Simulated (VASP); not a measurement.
Set up this calculation in VASP 6.6.1, as the native input.

| Property | Result |
| --- | --- |
| Task | relaxation of cell and atoms |
| Functional | PBE |
| Potentials or basis | VASP PAW PBE potentials, release 64 (Ga_d, Sb) |
| Cutoff | 500 eV |
| k mesh | 5 × 5 × 5 |
| Occupations | fermi-dirac, width 0.02 eV |
| Spin | no spin polarisation |
| Dipole correction | no |
| Further INCAR settings | ALGO = Normal; EDIFF = 1e-07; IBRION = 2; EDIFFG = -0.02; NSW = 50; ISIF = 3 |

The structure of GaSb3 lies in POSCAR:

```
GaSb3
1.0
    5.1300000000      0.0000000000      0.0000000000
    0.0000000000      5.1300000000      0.0000000000
    0.0000000000      0.0000000000      5.1300000000
Ga Sb
1 3
Direct
    0.0000000000      0.0000000000      0.0000000000
    0.5000000000      0.0000000000      0.0000000000
    0.0000000000      0.0000000000      0.5000000000
    0.0000000000      0.5000000000      0.0000000000
```

These files were run (other wordings do the same):

INCAR

```
SYSTEM = GaSb3
ALGO = Normal
EDIFF = 1E-7
EDIFFG = -0.02
ENCUT = 500
GGA = PE
GGA_COMPAT = .False.
IBRION = 2
ISIF = 3
ISMEAR = -1
LASPH = .True.
LCHARG = .False.
LREAL = .False.
LWAVE = .False.
NELM = 120
NELMIN = 4
NSW = 50
PREC = Accurate
SIGMA = 0.02
```

KPOINTS

```
k-points
0
Gamma
  5 5 5
  0 0 0
```

Potentials or basis: VASP PAW PBE potentials, release 64 (Ga_d, Sb).

Command:

```console
$ cat potpaw_PBE.64/Ga_d/POTCAR potpaw_PBE.64/Sb/POTCAR > POTCAR
$ mpirun -np 1 vasp_std > vasp.out
```

Results of the run:

```json
{
 "Relaxed volume": "39.20 Å³/atom",
 "Relaxed cell": "a = 5.393 Å, b = 5.393 Å, c = 5.393 Å, α = 90.00°, β = 90.00°, γ = 90.00°",
 "Space group after relaxing (to 0.1 Å)": "Pm-3m (No. 221)",
 "Energy gained by relaxing": "98.3 meV/atom",
 "Ionic steps": "3",
 "Pressure after relaxing": "0.0 GPa",
 "Band gap on the k mesh": "zero (bands 14 and 15 overlap by 0.86 eV)"
}
```

Caveat: the volume moved by over 15 % at a fixed basis, so the end points are rough; spin-orbit coupling is left out, which moves the levels of the heavy elements.

It took 60 s on 1 thread of Intel Xeon 8481C, on a shared host, peak memory 0.25 GiB.
